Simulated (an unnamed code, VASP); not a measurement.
## Two plane-wave programs on AlGa3As4

INCAR

```
SYSTEM = AlGa3As4
PREC     = Accurate       ! precision mode
ENCUT    = 600            ! plane-wave cutoff, eV
EDIFF    = 1E-6           ! SCF threshold, eV
ISMEAR   = 0              ! smearing method
SIGMA    = 0.1            ! smearing width, eV
LREAL    = .False.        ! projectors in reciprocal space
LASPH    = .True.         ! aspherical terms in the spheres
NELM     = 60             ! most SCF steps
ALGO     = Normal         ! electronic algorithm
ISIF     = 3              ! what is computed and relaxed
LWAVE    = .False.        ! write WAVECAR
LCHARG   = .False.        ! write CHGCAR
GGA      = PS             ! functional
IBRION   = 2              ! ionic algorithm
NSW      = 100            ! ionic steps
EDIFFG   = -0.05          ! ionic threshold
```

The input KPOINTS:

```
Automatic mesh
0
Gamma
  4 4 4
  0 0 0
```

File POSCAR:

```
AlGa3As4
1.0
    5.3625425212      0.0000000000      0.0000000000
    0.0000000000      5.3625425212      0.0000000000
    0.0000000000      0.0000000000      5.3625425212
Al Ga As
1 3 4
Direct
    0.0000000000      0.0000000000      0.0000000000
    0.5000000000      0.5000000000      0.0000000000
    0.5000000000      0.0000000000      0.5000000000
    0.0000000000      0.5000000000      0.5000000000
    0.7557144200      0.7557144200      0.2442855800
    0.7557144200      0.2442855800      0.7557144200
    0.2442855800      0.7557144200      0.7557144200
    0.2442855800      0.2442855800      0.2442855800
```

Input for the unnamed code:

```yaml
crystal:
  lattice:
    - [5.3625425212, 0.0, 0.0]
    - [0.0, 5.3625425212, 0.0]
    - [0.0, 0.0, 5.3625425212]
  atoms:
    - { symbol: Al, position: [0.0, 0.0, 0.0] }
    - { symbol: Ga, position: [0.5, 0.5, 0.0] }
    - { symbol: Ga, position: [0.5, 0.0, 0.5] }
    - { symbol: Ga, position: [0.0, 0.5, 0.5] }
    - { symbol: As, position: [0.75571442, 0.75571442, 0.24428558] }
    - { symbol: As, position: [0.75571442, 0.24428558, 0.75571442] }
    - { symbol: As, position: [0.24428558, 0.75571442, 0.75571442] }
    - { symbol: As, position: [0.24428558, 0.24428558, 0.24428558] }
basis:
  ecutwfc: 420
kpoints:
  mp_grid: { grid: [4, 4, 4] }
hamiltonian:
  xc: pbesol
scf:
  occupations: { method: gaussian, width: 0.1 }
output:
  forces: true
  stress: true
  eigenvalues: true
relax:
  adjacent_minimum: "off"
  f_tol: 0.05
  max_steps: 80
  cell: { stress_tol: 0.5 }
```

Alike in both runs: task relaxation of cell and atoms; functional PBEsol; k mesh 4 × 4 × 4; occupations gaussian, width 0.1 eV; no spin polarisation.

```csv
,VASP,unnamed code
version,VASP 6.6.1,unnamed code
potentials or method,"VASP PAW PBE potentials, release 64 (Al, Ga_d, As), cutoff 600 eV","scalar-relativistic, plane waves, PAW"
valence electrons in the cell,62,102
```

|  | VASP | unnamed code | unnamed code less VASP |
| --- | --- | --- | --- |
| gap on the k mesh at the Fermi level, each at its own relaxed structure (eV) | 0.77 | 0.75 | -0.019 |
| relaxed volume (Å³/atom) | 22.69 | 22.70 | +0.012 |
| relaxed length of the cell vector where the two differ most in proportion (Å) | 5.662 | 5.663 | +0.0010 |

VASP's potentials were made for PBE, not for PBEsol. VASP's potentials hold 62 valence electrons a cell and the unnamed code's 102, so a difference there can come from the potentials and not from the codes.

Noted on VASP's run: the volume moved by over 15 %.

Cost of the runs:

- unnamed code: 12 s of wall time on 4 threads of an Arm Neoverse V2, started by `dft run input.yaml --threads 4 --pin off --max-ram 12288MiB --backend cpu --events-out ev --progress --plain --runs-dir out`.

Each run was timed once on a host shared with other jobs, which can slow it. The unnamed code's time covers its whole relaxation, of 5 steps. The unnamed code was a development build. These times show the scale of the cost.
